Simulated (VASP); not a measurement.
Write the native input for VASP 6.6.1 that does the following.

```yaml
Task: relaxation of cell and atoms
Functional: r2SCAN
Potentials_or_basis: VASP PAW PBE potentials, release 64 (W_sv)
Cutoff: 550 eV
k_mesh: 24 × 24 × 24
Occupations: gaussian, width 0.1 eV
Spin: no spin polarisation
Dipole_correction: no
Further_INCAR_settings: ALGO = Normal; EDIFF = 1e-07; IBRION = 2; EDIFFG = -0.01; NSW = 100; ISIF = 3
```

Crystal: W.

```xyz
1
Lattice="1.4969 0.8643 2.0987 -1.4969 0.8643 2.0987 0.0000 -1.7285 2.0987" Properties=species:S:1:pos:R:3 pbc="T T T"
W     0.0000    0.0000    3.1481
```

The input as run:

POSCAR

```
W
1.0
    1.4969457187      0.8642620136      2.0987107699
   -1.4969457187      0.8642620136      2.0987107699
    0.0000000000     -1.7285240273      2.0987107699
W
1
Direct
    0.5000000000      0.5000000000      0.5000000000
```

INCAR.step1

```
ALGO = Normal ; EDIFF = 1E-5
EDIFFG = -0.005 ; ENCUT = 550
GGA = PE ; GGA_COMPAT = F
IBRION = 2 ; ISIF = 3
ISMEAR = 0 ; KPAR = 4
LASPH = T ; LCHARG = F
LREAL = F ; LWAVE = T
NELM = 120 ; NELMIN = 4
NSW = 100 ; PREC = Accurate
SIGMA = 0.1
```

INCAR.step2

```
ALGO = Normal ; EDIFF = 1E-7
EDIFFG = -0.01 ; ENCUT = 550
GGA_COMPAT = F ; IBRION = 2
ISIF = 3 ; ISMEAR = 0
ISTART = 1 ; KPAR = 4
LASPH = T ; LCHARG = F
LMIXTAU = T ; LREAL = F
LWAVE = F ; METAGGA = R2SCAN
NELM = 120 ; NELMIN = 4
NSW = 100 ; PREC = Accurate
SIGMA = 0.1
```

KPOINTS

```
k-points
0
Gamma
  24 24 24
```

Potentials or basis: VASP PAW PBE potentials, release 64 (W_sv).

The run is started by

```sh
$ cat potpaw_PBE.64/W_sv/POTCAR > POTCAR
$ cp INCAR.step1 INCAR
$ mpirun -np 4 vasp_std > vasp.out
$ cp INCAR.step2 INCAR
$ mpirun -np 4 vasp_std > vasp.out
```

It gave:

The relaxed volume is 16.40 Å³/atom, the relaxed cell is a = 2.733 Å, b = 2.733 Å, c = 2.733 Å, α = 66.31°, β = 66.31°, γ = 66.31° and the space group after relaxing (to 0.1 Å) is R-3m (No. 166). The energy gained by relaxing is 2.0 meV/atom. The ionic steps are 5. The pressure after relaxing is 0.0 GPa and the band gap on the k mesh is zero (bands 7 and 8 overlap by 3.71 eV).

Caveat: the PAW data sets were made with another functional, which shifts forces and pressure a little; spin-orbit coupling is left out, which moves the levels of the heavy elements.

It took 24 min on 4 MPI ranks on Oxide Virtual Turin-like Processor, on a shared host, peak memory 0.35 GiB a rank.
